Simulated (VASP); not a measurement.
Wanted: the native input for a VASP 6.6.1 run.

```
Task                   : single point
Functional             : PBE
Potentials or basis    : VASP PAW PBE potentials, release 64 (Ta_pv, Br)
Cutoff                 : 520 eV
k mesh                 : 4 × 4 × 4
Occupations            : gaussian, width 0.1 eV
Spin                   : no spin polarisation
Dipole correction      : no
Further INCAR settings : ALGO = Normal; EDIFF = 1e-06; NBANDS = 28
```

The structure of TaBr4 lies in POSCAR:

```
TaBr4
1.0
    4.2874529900     -4.5609175100      0.0000000000
    4.2874529900      4.5609175100      0.0000000000
    0.0000000000      0.0000000000      3.8148055100
Ta Br
1 4
Direct
    0.0000000000      0.0000000000      0.0000000000
    0.2796676500      0.2796676500      0.0000000000
    0.1815461400      0.8184538600      0.5000000000
    0.8184538600      0.1815461400      0.5000000000
    0.7203323500      0.7203323500      0.0000000000
```

The cell was generated, and may not be a known phase.

These files were run (other wordings do the same):

INCAR

```
ALGO = Normal
EDIFF = 1E-6
ENCUT = 520
GGA = PE
ISIF = 2
ISMEAR = 0
LASPH = T
LCHARG = F
LREAL = F
LWAVE = F
NBANDS = 28
NELM = 60
PREC = Accurate
SIGMA = 0.1
```

KPOINTS

```
k-points
0
Gamma
  4 4 4
```

Potentials or basis: VASP PAW PBE potentials, release 64 (Ta_pv, Br).

Command:

```bash
$ cat potpaw_PBE.64/Ta_pv/POTCAR potpaw_PBE.64/Br/POTCAR > POTCAR
$ mpirun -np 1 vasp_std > vasp.out
```

It gave:

| Property | Result |
| --- | --- |
| Pressure | 7.5 GPa |
| Largest force | 1.754 eV/Å |
| Band gap on the k mesh | zero (an odd number of electrons rules out a gap without spin polarisation) |

Caveat: the k points lie up to 0.41 Å⁻¹ apart, too coarse for converged energies and pressures of a metal; spin-orbit coupling is left out, which moves the levels of the heavy elements; an odd number of electrons without spin polarisation forces a metal; a magnetic or distorted state may lie lower.

Wall time 120 s on 1 thread of AMD EPYC 7R43 64-Core Processor (Zen 3), with other jobs on the host, peak memory 0.24 GiB.
